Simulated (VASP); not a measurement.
**NbTe: single point with PBE**

The system is NbTe.

```
CELL_PARAMETERS angstrom
3.70297 0.00000 0.00000
-1.85149 3.20687 0.00000
0.00000 0.00000 3.69421
ATOMIC_POSITIONS crystal
Nb 0.02070 0.02334 0.50544
Te 0.70293 0.33672 0.99155
```

- Program: VASP 6.6.1
- Task: single point
- Functional: PBE
- Potentials or basis: VASP PAW PBE potentials, release 64 (Nb_sv, Te)
- Cutoff: 520 eV
- k mesh: 6 × 6 × 5
- Occupations: fermi-dirac, width 0.05 eV
- Spin: no spin polarisation

The pressure is 0.0 GPa. The largest force is 1.276 eV/Å.

Forces on the atoms (eV/Å):
```
Nb   0.974 -0.637 -0.523
Te  -0.974  0.637  0.523
```

Stress tensor (GPa, compression positive):
```
 1.19 -2.27 -0.75
-2.27 -1.86  0.48
-0.75  0.48  0.78
```

Levels at points of the mesh, in eV from the Fermi level:
```
           k point  band 7  band 8  band 9  band 10  band 11  band 12  band 13  band 14
(0.00, 0.00, 0.00)   -3.26   -3.03   -2.38    -0.04     0.16     1.92     2.70     2.89
(0.50, 0.00, 0.00)   -3.84   -3.13   -2.30    -0.30     1.16     1.47     2.74     3.78
(0.00, 0.50, 0.00)   -3.81   -3.11   -2.34    -0.32     1.16     1.48     2.68     3.78
(0.50, 0.50, 0.00)   -4.12   -2.69   -2.62    -0.16     1.10     1.33     3.29     3.83
```

Run time: 2.2 min on 1 thread of AMD EPYC 7R13 (shared host), peak memory 0.18 GiB.

Caveat: spin-orbit coupling is left out, which moves the levels of the heavy elements; forces of over 1 eV/Å act on the atoms, so gaps and moduli don't describe the material at rest.
